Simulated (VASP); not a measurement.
# ZnGaC4N4 (Cmmm) in VASP: further runs, part 2 of 2

VASP 6.6.1. Earlier steps stand in the parts before.

**3. Single point, PBE**

This run uses another cell than the first one, of 21.33 Å³/atom.

The input, INCAR:

```
PREC = Accurate ; ENCUT = 520
EDIFF = 1E-7 ; ISMEAR = 0
SIGMA = 0.1 ; LREAL = F
LASPH = T ; NELM = 80
ALGO = Normal ; ISIF = 2
LWAVE = F ; LCHARG = F
GGA = PE ; NBANDS = 42
```

The input, KPOINTS:

```
Automatic mesh
0
Gamma
  4 4 4
```

The input, POSCAR:

```
ZnGaC4N4
1.0
    3.6801661729     -3.9084058593      0.0000000000
    3.6801661729      3.9084058593      0.0000000000
    0.0000000000      0.0000000000      7.4154569974
Zn Ga C N
1 1 4 4
Direct
    0.5000000000      0.5000000000      0.5000000000
    0.0000000000      0.0000000000      0.0000000000
    0.8053597403      0.8053597403      0.8059842835
    0.1946402597      0.1946402597      0.1940157165
    0.8053597403      0.8053597403      0.1940157165
    0.1946402597      0.1946402597      0.8059842835
    0.6943218168      0.6943218168      0.6932287890
    0.3056781832      0.3056781832      0.3067712110
    0.6943218168      0.6943218168      0.3067712110
    0.3056781832      0.3056781832      0.6932287890
```

Potentials or basis: VASP PAW PBE potentials, release 64 (Zn, Ga_d, C, N).

Run with:

```sh
> cat potpaw_PBE.64/Zn/POTCAR potpaw_PBE.64/Ga_d/POTCAR potpaw_PBE.64/C/POTCAR potpaw_PBE.64/N/POTCAR > POTCAR
> mpirun -np 1 vasp_std > vasp.out
```

OUTCAR:

```text
PREC = Accurate
   ENCUT = 520
   EDIFF = 1E-7
   ISMEAR = 0
   LREAL = F
   LASPH = T
   NELM = 80
   ISIF = 2
   GGA = PE

 ion  position               nearest neighbor table
   1  0.500  0.500  0.500-   7 2.02   8 2.02   9 2.02  10 2.02
   2  0.000  0.000  0.000-   3 2.03   4 2.03   5 2.03   6 2.03
   3  0.805  0.805  0.806-   7 1.17   2 2.03
   4  0.195  0.195  0.194-   8 1.17   2 2.03
   5  0.805  0.805  0.194-   9 1.17   2 2.03
   6  0.195  0.195  0.806-  10 1.17   2 2.03
   7  0.694  0.694  0.693-   3 1.17   1 2.02
   8  0.306  0.306  0.307-   4 1.17   1 2.02
   9  0.694  0.694  0.307-   5 1.17   1 2.02
  10  0.306  0.306  0.693-   6 1.17   1 2.02

  LATTYP: Found a base centered orthorhombic cell.
 ALAT       =     7.3603323458
 B/A-ratio  =     1.0620188534
 C/A-ratio  =     1.0074894243

  Lattice vectors:

 A1 = (   3.6801661729,  -3.9084058593,   0.0000000000)
 A2 = (   3.6801661729,   3.9084058593,   0.0000000000)
 A3 = (   0.0000000000,   0.0000000000,   7.4154569974)

Analysis of symmetry for initial positions (statically):
=====================================================================
 Subroutine PRICEL returns:
 Original cell was already a primitive cell.

 Routine SETGRP: Setting up the symmetry group for a
 base centered orthorhombic supercell.

 Subroutine GETGRP returns: Found  8 space group operations
 (whereof  8 operations were pure point group operations)
 out of a pool of  8 trial point group operations.

The static configuration has the point symmetry D_2h.

Analysis of symmetry for dynamics (positions and initial velocities):
[... 145 lines left out ...]
  Fermi-wavevector in a.u.,A,eV,Ry     =   1.078549  2.038162 15.827214  1.163267
  Thomas-Fermi vector in A             =   2.214490
   LORBIT       =      0    0 simple, 1 ext, 2 COOP (PROOUT), +10 PAW based schemes
   GGA     = PE    functional components
   LHFCALC =     F    Hartree Fock is set to
   AEXX    =    0.0000 exact exchange contribution
   IVDW    =     0    specifies the selected vdW correction
   LEPSILON=     F    determine dielectric tensor
   LRPA    =     F    only Hartree local field effects (RPA)
 non-spin polarized calculation
 Gauss-broadening in eV      SIGMA  =   0.10
  energy-cutoff  :      520.00
  volume of cell :      213.32
 maximum number of plane-waves:      5780
   NGX = 19   NGY = 19   NGZ = 27

 number of electron      61.0000053 magnetization

 Free energy of the ion-electron system (eV)
  ---------------------------------------------------
  ext. energy  EPLUGINS =         0.00000000
  ---------------------------------------------------
  free energy    TOTEN  =       -68.81503054 eV

  energy without entropy =      -68.79440277  energy(sigma->0) =      -68.80471666

 E-fermi :   0.2668     XC(G=0):  -7.0124

 val. band max:        0.2649224647   @ k =   0.2500   0.0000   0.2500
 cond. band min:       0.3158512994   @ k =   0.5000   0.5000   0.5000
 fundamental gap:      0.0509288347
 Fermi energy:         0.2667504578

 k-point     1 :       0.0000    0.0000    0.0000
  band No.  band energies     occupation
      1     -18.9440      2.00000
      2     -18.7880      2.00000
      3     -18.7500      2.00000
      4     -18.6709      2.00000
      5     -15.6775      2.00000
      6     -15.6186      2.00000
[... 934 lines left out ...]
     41       4.7065      0.00000
     42       5.8414      0.00000

------------------------ aborting loop because EDIFF is reached ----------------------------------------

  FORCE on cell =-STRESS in cart. coord.  units (eV):
  Direction    XX          YY          ZZ          XY          YZ          ZX
  --------------------------------------------------------------------------------------
  -------------------------------------------------------------------------------------
  Total        0.7247067      0.1616543      0.7921854      0.0000000      0.0000000      0.0000000
  in kB        5.4429943      1.2141235      5.9498006      0.0000000      0.0000000      0.0000000
  external PRESSURE =       4.2023061 kB  Pullay stress =       0.0000000 kB

 VOLUME and BASIS-vectors are now :
 -----------------------------------------------------------------------------
  energy-cutoff  :      520.00
  volume of cell :      213.32
      direct lattice vectors                 reciprocal lattice vectors
     3.680166173 -3.908405859  0.000000000     0.135863430 -0.127929396  0.000000000
     3.680166173  3.908405859  0.000000000     0.135863430  0.127929396  0.000000000
     0.000000000  0.000000000  7.415456997     0.000000000  0.000000000  0.134853455

 POSITION                                       TOTAL-FORCE (eV/Angst)
 -----------------------------------------------------------------------------------
      3.68017      0.00000      3.70773        -0.000000     -0.000000     -0.000000
      0.00000      0.00000      0.00000         0.000000      0.000000     -0.000000
      5.92772      0.00000      5.97674         0.275270      0.000000      0.286552
      1.43262      0.00000      1.43872        -0.275270      0.000000     -0.286552
      5.92772      0.00000      1.43872         0.275270      0.000000     -0.286552
      1.43262      0.00000      5.97674        -0.275270      0.000000      0.286552
      5.11044      0.00000      5.14061        -0.244845      0.000000     -0.258235
      2.24989      0.00000      2.27485         0.244845      0.000000      0.258235
      5.11044      0.00000      2.27485        -0.244845      0.000000      0.258235
      2.24989      0.00000      5.14061         0.244845      0.000000     -0.258235
 -----------------------------------------------------------------------------------
    total drift:                                0.000000     -0.000000     -0.000000

  FREE ENERGIE OF THE ION-ELECTRON SYSTEM (eV)
  ---------------------------------------------------
  free  energy   TOTEN  =       -68.8150305377 eV

  energy  without entropy=      -68.7944027746  energy(sigma->0) =      -68.80471666
```

It took 1.9 min on 1 thread of AMD EPYC 9R45 (Zen 5), shared host; peak memory 0.37 GiB.

Results:

- Free energy: -68.8150 eV
- Pressure: 0.4 GPa
- Largest force: 0.397 eV/Å
- Band gap on the k mesh: zero (an odd number of electrons rules out a gap without spin polarisation)

Forces in eV/Å, atoms in the order of the input:
```
Zn   0.000  0.000  0.000
Ga   0.000  0.000  0.000
C    0.275  0.000  0.287
C   -0.275  0.000 -0.287
C    0.275  0.000 -0.287
C   -0.275  0.000  0.287
N   -0.245  0.000 -0.258
N    0.245  0.000  0.258
N   -0.245  0.000  0.258
N    0.245  0.000 -0.258
```

Caveat: an odd number of electrons without spin polarisation forces a metal; a magnetic or distorted state may lie lower.

**4. Relaxation of cell and atoms, PBE**

The input, INCAR:

```
  PREC = Accurate
  ENCUT = 600
  EDIFF = 1E-6
  ISMEAR = 0
  SIGMA = 0.1
  LREAL = F
  LASPH = T
  NELM = 60
  ALGO = Normal
  ISIF = 3
  LWAVE = F
  LCHARG = F
  GGA = PE
  IBRION = 2
  NSW = 90
  EDIFFG = -0.04
```

KPOINTS is that of step 3.

The input, POSCAR:

```
ZnGaC4N4
1.0
    3.5875062500     -3.6226953100      0.0000000000
    3.5875062500      3.6226953100      0.0000000000
    0.0000000000      0.0000000000      7.1750125100
Zn Ga C N
1 1 4 4
Direct
    0.5000000000      0.5000000000      0.5000000000
    0.0000000000      0.0000000000      0.0000000000
    0.8131467400      0.8131467400      0.8131467400
    0.1868532600      0.1868532600      0.1868532600
    0.8131467400      0.8131467400      0.1868532600
    0.1868532600      0.1868532600      0.8131467400
    0.6978417300      0.6978417300      0.6978417300
    0.3021582700      0.3021582700      0.3021582700
    0.6978417300      0.6978417300      0.3021582700
    0.3021582700      0.3021582700      0.6978417300
```

Run with:

```sh
> cat potpaw_PBE.64/Zn/POTCAR potpaw_PBE.64/Ga_d/POTCAR potpaw_PBE.64/C/POTCAR potpaw_PBE.64/N/POTCAR > POTCAR
> mpirun -np 1 vasp_std > vasp.out
```

Run time: 31 min. Hardware: 1 thread of AMD EPYC 9R45 (Zen 5), shared host; peak memory 0.42 GiB.

The run converged. Its results:

```
Free energy                           : -68.8120 eV
Relaxed volume                        : 21.71 Å³/atom
Relaxed cell                          : a = 5.399 Å, b = 5.399 Å, c = 7.472 Å, α = 90.00°, β = 90.00°, γ = 94.79°
Space group after relaxing (to 0.1 Å) : Cmmm (No. 65)
Energy gained by relaxing             : 60.3 meV/atom
Ionic steps                           : 29
Pressure after relaxing               : 0.0 GPa
Largest force after relaxing          : 0.016 eV/Å
Band gap on the k mesh                : zero (an odd number of electrons rules out a gap without spin polarisation)
```

Forces in eV/Å, atoms in the order of the input:
```
Zn   0.000  0.000  0.000
Ga   0.000  0.000  0.000
C    0.005  0.000 -0.001
C   -0.005  0.000  0.001
C    0.005  0.000  0.001
C   -0.005  0.000 -0.001
N    0.001  0.000  0.016
N   -0.001  0.000 -0.016
N    0.001  0.000 -0.016
N   -0.001  0.000  0.016
```

Stress tensor (GPa, compression positive):
```
-0.04  0.00  0.00
 0.00  0.04  0.00
 0.00  0.00 -0.14
```

The path:
```csv
step,energy change (eV),largest force (eV/Å),pressure (GPa),volume (Å³)
1,0.0000,1.9322,6.38,186.50
2,-0.1891,3.9774,0.96,207.11
3,-0.4689,2.2819,2.71,197.39
4,0.8507,6.5996,-11.10,212.64
5,-0.5461,0.4224,-0.58,200.06
6,-0.5468,0.2783,-0.31,199.83
7,-0.5468,0.2478,-0.28,199.78
8,-0.5593,0.1978,-0.15,199.62
9,-0.5764,0.0376,0.28,199.12
10,-0.5764,0.0450,0.31,199.10
11,-0.5762,0.3379,-0.15,199.84
12,-0.5769,0.1420,0.11,199.44
13,-0.5775,0.1362,0.08,199.65
14,-0.5790,0.1187,0.04,200.30
15,-0.5814,0.0830,-0.09,201.59
16,-0.5837,0.1205,-0.27,204.18
17,-0.5860,0.0985,-0.23,204.76
18,-0.5917,0.0811,-0.15,206.50
19,-0.5983,0.1910,0.02,209.96
20,-0.5938,0.4374,0.31,216.77
21,-0.5993,0.2709,0.09,212.22
22,-0.6005,0.0663,0.35,212.95
23,-0.6006,0.0435,0.40,213.15
24,-0.6011,0.0455,0.37,213.51
25,-0.6023,0.0513,0.26,214.59
26,-0.6033,0.0640,0.04,216.76
27,-0.6033,0.0653,0.01,217.02
28,-0.6032,0.1179,-0.17,217.20
29,-0.6034,0.0156,-0.04,217.08
```

Final structure:
```yaml
crystal:
  lattice:
    - [3.65517, -3.97414, 0.00000]
    - [3.65517, 3.97414, 0.00000]
    - [0.00000, 0.00000, 7.47220]
  atoms:
    - { symbol: Zn, position: [0.50000, 0.50000, 0.50000] }
    - { symbol: Ga, position: [0.00000, 0.00000, 0.00000] }
    - { symbol: C, position: [0.80497, 0.80497, 0.80678] }
    - { symbol: C, position: [0.19503, 0.19503, 0.19322] }
    - { symbol: C, position: [0.80497, 0.80497, 0.19322] }
    - { symbol: C, position: [0.19503, 0.19503, 0.80678] }
    - { symbol: N, position: [0.69536, 0.69536, 0.69222] }
    - { symbol: N, position: [0.30464, 0.30464, 0.30778] }
    - { symbol: N, position: [0.69536, 0.69536, 0.30778] }
    - { symbol: N, position: [0.30464, 0.30464, 0.69222] }
```

Levels at points of the mesh, in eV from the Fermi level:
```
           k point  band 27  band 28  band 29  band 30  band 31  band 32  band 33  band 34
(0.00, 0.00, 0.00)    -4.79    -4.73    -4.31    -2.74    -0.29     1.44     2.02     2.44
(0.50, 0.00, 0.00)    -4.73    -4.58    -3.67    -3.49     0.09     1.49     1.89     2.73
(0.50, 0.50, 0.00)    -4.72    -4.65    -4.30    -2.81    -0.42     1.58     2.13     2.92
(0.00, 0.00, 0.50)    -4.66    -4.51    -3.69    -3.48     0.14     1.37     1.79     2.71
(0.50, 0.00, 0.50)    -4.58    -4.57    -4.04    -3.80     0.16     1.88     2.42     2.76
(0.50, 0.50, 0.50)    -4.65    -4.49    -3.72    -3.57     0.03     1.61     1.97     2.43
```

Caveat: the volume moved by over 15 % at a fixed basis, so the end points are rough; an odd number of electrons without spin polarisation forces a metal; a magnetic or distorted state may lie lower.

**5. Summary**

```tsv
task	cell	cutoff (eV)	gap on the mesh (eV)	pressure (GPa)	largest force (eV/Å)
single point	a = 5.098, b = 5.098, c = 7.175 Å, angles 90.0, 90.0, 90.6°, 10 atoms, atomic positions A	520	none	6.5	1.91
single point	a = 5.368, b = 5.368, c = 7.415 Å, angles 90.0, 90.0, 93.4°, 10 atoms, atomic positions B	520	none	0.4	0.40
relaxation of cell and atoms	relaxed from a = 5.098, b = 5.098, c = 7.175 Å, angles 90.0, 90.0, 90.6°, 10 atoms, atomic positions A	600	none	0.0	0.02
```

Alike in all rows: level PBE; potentials or basis VASP PAW PBE potentials, release 64 (Zn, Ga_d, C, N); no spin polarisation; k mesh 4 × 4 × 4; smearing gaussian 0.1 eV.

Caveats: an odd number of electrons without spin polarisation forces a metal; a magnetic or distorted state may lie lower; the stress differs along the axes, from 1 to 9 GPa (at least some runs); the volume moved by over 15 % at a fixed basis, so the end points are rough (at least some runs).

Absolute energies hang on the potentials; compare differences alone.

The gap in the log of VASP goes by the Fermi energy; the results here count the filled bands.